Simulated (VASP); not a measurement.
# LiH16ClO8 in VASP: single point with LDA

Aim: the single point of LiH16ClO8 with LDA.

Program: VASP 6.6.1. These are calculated values, not measurements. Logs are shortened: lines on timing, memory, paths and dates and some standing lists are left out, and cuts for length are marked.

### 1 The cell of the first run

The cell holds a disordered packing, 26 atoms: a = 6.785 Å, b = 6.785 Å, c = 6.785 Å, α = 90.00°, β = 90.00°, γ = 90.00°.

### 2 Single point, LDA

Contents of INCAR:

```
SYSTEM = LiH16ClO8
PREC = Accurate ; ENCUT = 650
EDIFF = 1E-6 ; ISMEAR = -1
SIGMA = 0.02 ; LREAL = .False.
LASPH = .True. ; NELM = 120
ALGO = Normal ; ISIF = 2
LWAVE = .False. ; LCHARG = .True.
LELF = .True. ; LVHAR = .True.
NBANDS = 56 ; GGA_COMPAT = .False.
```

Contents of KPOINTS:

```
Automatic mesh
0
Gamma
  1 1 1
  0 0 0
```

Contents of POSCAR:

```
LiH16ClO8
1.0
    6.7853200000      0.0000000000      0.0000000000
    0.0000000000      6.7853200000      0.0000000000
    0.0000000000      0.0000000000      6.7853200000
O H Li Cl
8 16 1 1
Direct
   -0.0612793501      0.8828913006      0.7074095253
    0.0359894596      0.4638837962      0.3042892598
    0.2034539270     -0.0854786510      0.3062935867
    0.6154757624      1.0851219987      0.6337505085
    0.5556701821      0.8191654926     -0.0946307617
    0.7007186102      0.2644827363      1.0374013311
    0.7046093626      0.8262985386      0.3156520253
    0.2220971155      0.1168109979      0.9476045345
   -0.0065140627      0.8054889084      0.8148915600
   -0.1649148456      1.0029888052      0.6902990574
   -0.0216791544      0.4354989890      0.1687761226
    0.1628220924      0.4364127263      0.2773192716
    0.1932701774     -0.0375811310      0.1681129261
    0.3174058114     -0.1974409460      0.3323645753
    0.5357890269      1.0986954189      0.5154804784
    0.5727806500      0.9566534813      0.7512836535
    0.5880046925      0.8791037121      0.0496807815
    0.4682166795      0.6976973820     -0.0955887121
    0.6593793660      0.1917816698      0.9246137249
    0.5869141028      0.3533952710      1.0307693668
    0.7299139908      0.9707427211      0.3684719365
    0.6035087512      0.7588440928      0.4218076671
    0.3658486262      0.0729516073      0.9535438270
    0.2198717231      0.1280853372      0.8040151386
   -0.0142808298      0.7644149428      0.4204812743
    0.3752512778      0.6104944203      0.5709531754
```

Potentials or basis: VASP PAW LDA potentials, release 64 (O, H, Li_sv, Cl).

Command:

```
cat potpaw_LDA.64/O/POTCAR potpaw_LDA.64/H/POTCAR potpaw_LDA.64/Li_sv/POTCAR potpaw_LDA.64/Cl/POTCAR > POTCAR
mpirun -np 1 vasp_gam > vasp.out
```

OUTCAR:

```text
SYSTEM = LiH16ClO8
   PREC = Accurate
   ENCUT = 650
   EDIFF = 1E-6
   ISMEAR = -1
   LREAL = .False.
   LASPH = .True.
   NELM = 120
   ISIF = 2

 ion  position               nearest neighbor table
   1  0.939  0.883  0.707-   9 0.97  10 1.08  25 2.13
   2  0.036  0.464  0.304-  12 0.90  11 1.02  25 2.21
   3  0.203  0.915  0.306-  13 0.99  14 1.10  25 1.95
   4  0.615  0.085  0.634-  15 0.97  16 1.22
   5  0.556  0.819  0.905-  18 1.02  17 1.08  16 1.41
   6  0.701  0.264  0.037-  19 0.95  20 0.98
   7  0.705  0.826  0.316-  21 1.06  22 1.09  25 2.08
   8  0.222  0.117  0.948-  24 0.98  23 1.02
   9  0.993  0.805  0.815-   1 0.97
  10  0.835  0.003  0.690-   1 1.08
  11  0.978  0.435  0.169-   2 1.02
  12  0.163  0.436  0.277-   2 0.90
  13  0.193  0.962  0.168-   3 0.99
  14  0.317  0.803  0.332-   3 1.10
  15  0.536  0.099  0.515-   4 0.97
  16  0.573  0.957  0.751-   4 1.22   5 1.41
  17  0.588  0.879  0.050-   5 1.08
  18  0.468  0.698  0.904-   5 1.02
  19  0.659  0.192  0.925-   6 0.95
  20  0.587  0.353  0.031-   6 0.98
  21  0.730  0.971  0.368-   7 1.06
  22  0.604  0.759  0.422-   7 1.09
  23  0.366  0.073  0.954-   8 1.02
  24  0.220  0.128  0.804-   8 0.98
  25  0.986  0.764  0.420-   3 1.95   7 2.08   1 2.13   2 2.21
  26  0.375  0.610  0.571-

  LATTYP: Found a simple cubic cell.
 ALAT       =     6.7853200000

  Lattice vectors:

 A1 = (   6.7853200000,   0.0000000000,   0.0000000000)
 A2 = (   0.0000000000,   6.7853200000,   0.0000000000)
 A3 = (   0.0000000000,   0.0000000000,   6.7853200000)

Analysis of symmetry for initial positions (statically):
=====================================================================
 Subroutine PRICEL returns:
 Original cell was already a primitive cell.

 Routine SETGRP: Setting up the symmetry group for a
 simple cubic supercell.

 Subroutine GETGRP returns: Found  1 space group operations
 (whereof  1 operations were pure point group operations)
 out of a pool of 48 trial point group operations.

The static configuration has the point symmetry C_1 .

Analysis of symmetry for dynamics (positions and initial velocities):
=====================================================================
 Subroutine PRICEL returns:
 Original cell was already a primitive cell.

 Routine SETGRP: Setting up the symmetry group for a
 simple cubic supercell.

 Subroutine GETGRP returns: Found  1 space group operations
 (whereof  1 operations were pure point group operations)
 out of a pool of 48 trial point group operations.

The dynamic configuration has the point symmetry C_1 .

 Subroutine INISYM returns: Found  1 space group operations
 (whereof  1 operations are pure point group operations),
 and found     1 'primitive' translations

----------------------------------------------------------------------------------------

                                     Primitive cell

  volume of cell :     312.4000

  direct lattice vectors                    reciprocal lattice vectors
     6.785320000  0.000000000  0.000000000     0.147376984  0.000000000  0.000000000
     0.000000000  6.785320000  0.000000000     0.000000000  0.147376984  0.000000000
     0.000000000  0.000000000  6.785320000     0.000000000  0.000000000  0.147376984

  length of vectors
     6.785320000  6.785320000  6.785320000     0.147376984  0.147376984  0.147376984

  position of ions in fractional coordinates (direct lattice)
     0.938720650  0.882891301  0.707409525
     0.035989460  0.463883796  0.304289260
     0.203453927  0.914521349  0.306293587
     0.615475762  0.085121999  0.633750509
     0.555670182  0.819165493  0.905369238
     0.700718610  0.264482736  0.037401331
[... 18 lines left out ...]
     0.985719170  0.764414943  0.420481274
     0.375251278  0.610494420  0.570953175

  ion indices of the primitive-cell ions
   primitive index   ion index
                 1           1
                 2           2
                 3           3
                 4           4
                 5           5
                 6           6
[... 18 lines left out ...]
                25          25
                26          26

----------------------------------------------------------------------------------------

 KPOINTS: Automatic mesh

Automatic generation of k-mesh.
 Grid dimensions read from file:
 generate k-points for:    1    1    1

 Generating k-lattice:

  Cartesian coordinates                     Fractional coordinates (reciprocal lattice)
     0.147376984  0.000000000  0.000000000     1.000000000  0.000000000  0.000000000
     0.000000000  0.147376984  0.000000000     0.000000000  1.000000000  0.000000000
     0.000000000  0.000000000  0.147376984     0.000000000  0.000000000  1.000000000

  Length of vectors
     0.147376984  0.147376984  0.147376984

  Shift w.r.t. Gamma in fractional coordinates (k-lattice)
     0.000000000  0.000000000  0.000000000

 Subroutine IBZKPT returns following result:
 ===========================================

 Found      1 irreducible k-points:

 Following reciprocal coordinates:
            Coordinates               Weight
  0.000000  0.000000  0.000000      1.000000
   k-points           NKPTS =      1   k-points in BZ     NKDIM =      1   number of bands    NBANDS=     56
   number of dos      NEDOS =    301   number of ions     NIONS =     26
   total plane-waves  NPLWV = 175616
   dimension x,y,z NGX =    56 NGY =   56 NGZ =   56
   dimension x,y,z NGXF=   112 NGYF=  112 NGZF=  112
   ions per type =               8  16   1   1
   NGX,Y,Z   is equivalent  to a cutoff of  13.72, 13.72, 13.72 a.u.
   NGXF,Y,Z  is equivalent  to a cutoff of  27.44, 27.44, 27.44 a.u.
 SYSTEM =  LiH16ClO8
   PREC   = accura    normal or accurate (medium, high low for compatibility)
   ISTART =      0    job   : 0-new  1-cont  2-samecut
   ICHARG =      2    charge: 1-file 2-atom 10-const
   ISPIN  =      1    spin polarized calculation?
   LNONCOLLINEAR =      F non collinear calculations
   LSORBIT =      F    spin-orbit coupling
   LASPH  =      T    aspherical Exc in radial PAW
   ENCUT  =  650.0 eV  47.77 Ry    6.91 a.u.  14.11 14.11 14.11*2*pi/ulx,y,z
   NELM   =    120;   NELMIN=  2; NELMDL= -5     # of ELM steps
   EDIFF  = 0.1E-05   stopping-criterion for ELM
   LREAL  =      F    real-space projection
   EDIFFG = 0.1E-04   stopping-criterion for IOM
   NSW    =      0    number of steps for IOM
   IBRION =     -1    ionic relax: 0-MD 1-quasi-New 2-CG
   NFREE  =      0    steps in history (QN), initial steepest desc. (CG)
   ISIF   =      2    stress and relaxation
   ISYM   =      2    0-nonsym 1-usesym 2-fastsym
   POTIM  = 0.5000    time-step for ionic-motion
   TEBEG  =    0.0;   TEEND  =   0.0 temperature during run
   PSTRESS=    0.0 pullay stress
   NELECT =      74.0000    total number of electrons
   NUPDOWN=      -1.0000    fix difference up-down
   EMIN   =  10.00;   EMAX   =-10.00  energy-range for DOS
   EFERMI =   0.00;   METHOD = LEGACY
   ISMEAR =    -1;   SIGMA  =   0.02  broadening in eV -4-tet -1-fermi 0-gaus
   EFERMI_NEDOS =   21; number of points for ismear=-14 and -15
   IALGO  =     38    algorithm
   IMIX   =      4    mixing-type and parameters
     AMIX     =   0.40;   BMIX     =  1.00
     AMIX_MAG =   1.60;   BMIX_MAG =  1.00
  volume/ion in A,a.u.               =      12.02        81.08
  Fermi-wavevector in a.u.,A,eV,Ry     =   1.012935  1.914170 13.960095  1.026038
  Thomas-Fermi vector in A             =   2.146074
   LORBIT       =      0    0 simple, 1 ext, 2 COOP (PROOUT), +10 PAW based schemes
   GGA     = CA    functional components
   LHFCALC =     F    Hartree Fock is set to
   AEXX    =    0.0000 exact exchange contribution
   IVDW    =     0    specifies the selected vdW correction
   LEPSILON=     F    determine dielectric tensor
   LRPA    =     F    only Hartree local field effects (RPA)
 non-spin polarized calculation
  energy-cutoff  :      650.00
  volume of cell :      312.40
 maximum number of plane-waves:      5877
   NGX = 29   NGY = 29   NGZ = 29

 number of electron      73.9999996 magnetization

 Free energy of the ion-electron system (eV)
  ---------------------------------------------------
  ext. energy  EPLUGINS =         0.00000000
  ---------------------------------------------------
  free energy    TOTEN  =      -128.62260405 eV

  energy without entropy =     -128.62260405  energy(sigma->0) =     -128.62260405

 E-fermi :  -2.6670     XC(G=0):  -7.0836

 val. band max:       -3.2224975018   @ k =   0.0000   0.0000   0.0000
 cond. band min:       0.0125465130   @ k =   0.0000   0.0000   0.0000
 fundamental gap:      3.2350440148
 Fermi energy:        -2.6669954237

 k-point     1 :       0.0000    0.0000    0.0000
  band No.  band energies     occupation
      1     -44.8407      2.00000
      2     -22.7392      2.00000
      3     -22.5432      2.00000
      4     -22.3321      2.00000
      5     -22.2710      2.00000
      6     -21.5821      2.00000
[... 41 lines left out ...]
     48       5.4958      0.00000
     49       5.6185      0.00000
 [bands above 49 left out]

------------------------ aborting loop because EDIFF is reached ----------------------------------------

  FORCE on cell =-STRESS in cart. coord.  units (eV):
  Direction    XX          YY          ZZ          XY          YZ          ZX
  --------------------------------------------------------------------------------------
  -------------------------------------------------------------------------------------
  Total       -3.4412174    -12.2563536    -11.1441377     -0.7623062      3.6539324     -1.2474262
  in kB      -17.6486582    -62.8580437    -57.1539235     -3.9095703     18.7395901     -6.3975610
  external PRESSURE =     -45.8868752 kB  Pullay stress =       0.0000000 kB

 VOLUME and BASIS-vectors are now :
 -----------------------------------------------------------------------------
  energy-cutoff  :      650.00
  volume of cell :      312.40
      direct lattice vectors                 reciprocal lattice vectors
     6.785320000  0.000000000  0.000000000     0.147376984  0.000000000  0.000000000
     0.000000000  6.785320000  0.000000000     0.000000000  0.147376984  0.000000000
     0.000000000  0.000000000  6.785320000     0.000000000  0.000000000  0.147376984

 POSITION                                       TOTAL-FORCE (eV/Angst)
 -----------------------------------------------------------------------------------
      6.36952      5.99070      4.80000        -0.577547      1.079157     -2.349736
      0.24420      3.14760      2.06470        -5.359247      1.077021     -1.155895
      1.38050      6.20532      2.07830         1.606508     -1.786748      0.280795
      4.17620      0.57758      4.30020         0.450515     -1.559199      2.764002
      3.77040      5.55830      6.14322         0.084266      1.287178      2.236488
      4.75460      1.79460      0.25378        -0.531201      0.780573      0.982494
[... 18 lines left out ...]
      6.68842      5.18680      2.85310         0.133975     -0.237669      0.260681
      2.54620      4.14240      3.87410         0.368450      0.248826     -0.407425
 -----------------------------------------------------------------------------------
    total drift:                                0.000552     -0.000824      0.002015

  FREE ENERGIE OF THE ION-ELECTRON SYSTEM (eV)
  ---------------------------------------------------
  free  energy   TOTEN  =      -128.6226040505 eV

  energy  without entropy=     -128.6226040505  energy(sigma->0) =     -128.62260405
```

It took 36 s on 1 thread of Intel Xeon 8481C, shared host; peak memory 0.33 GiB.

What came out:

```yaml
Free_energy: -128.6226 eV
Pressure: -4.6 GPa
Largest_force: 5.587 eV/Å
```

Forces on the atoms (eV/Å):
```
O   -0.578  1.079 -2.350
O   -5.359  1.077 -1.156
O    1.607 -1.787  0.281
O    0.451 -1.559  2.764
O    0.084  1.287  2.236
O   -0.531  0.781  0.982
O   -0.724  1.395  1.765
O    2.248 -0.413  0.149
H   -0.654  0.910  0.403
H    1.127 -2.029  0.943
H   -0.228  0.110  1.451
H    5.199 -0.981 -0.188
H    0.248 -0.155  0.127
H   -2.211  1.954 -0.294
H   -0.570 -0.114  0.180
H    0.044  0.868 -1.949
H   -0.275 -1.821 -1.774
H    0.641  1.289 -0.416
H    0.451 -1.146 -1.893
H    0.226  0.521  0.705
H   -0.674 -2.406 -0.602
H    1.223  0.833 -1.225
H   -1.333  0.279  0.391
H   -0.913  0.017 -0.388
Li   0.134 -0.238  0.261
Cl   0.368  0.249 -0.407
```

Stress tensor (GPa, compression positive):
```
-1.76 -0.39 -0.64
-0.39 -6.29  1.87
-0.64  1.87 -5.72
```

Levels at points of the mesh, in eV from the Fermi level:
| k point | band 33 | band 34 | band 35 | band 36 | band 37 | band 38 | band 39 | band 40 | band 41 | band 42 |
| --- | --- | --- | --- | --- | --- | --- | --- | --- | --- | --- |
| (0.00, 0.00, 0.00) | -1.47 | -1.07 | -0.99 | -0.75 | -0.56 | 2.68 | 5.41 | 5.69 | 6.12 | 6.28 |

Caveat: the k points lie up to 0.93 Å⁻¹ apart, too coarse for converged energies, forces and pressures; the atoms stand as in a frame of molecular dynamics.
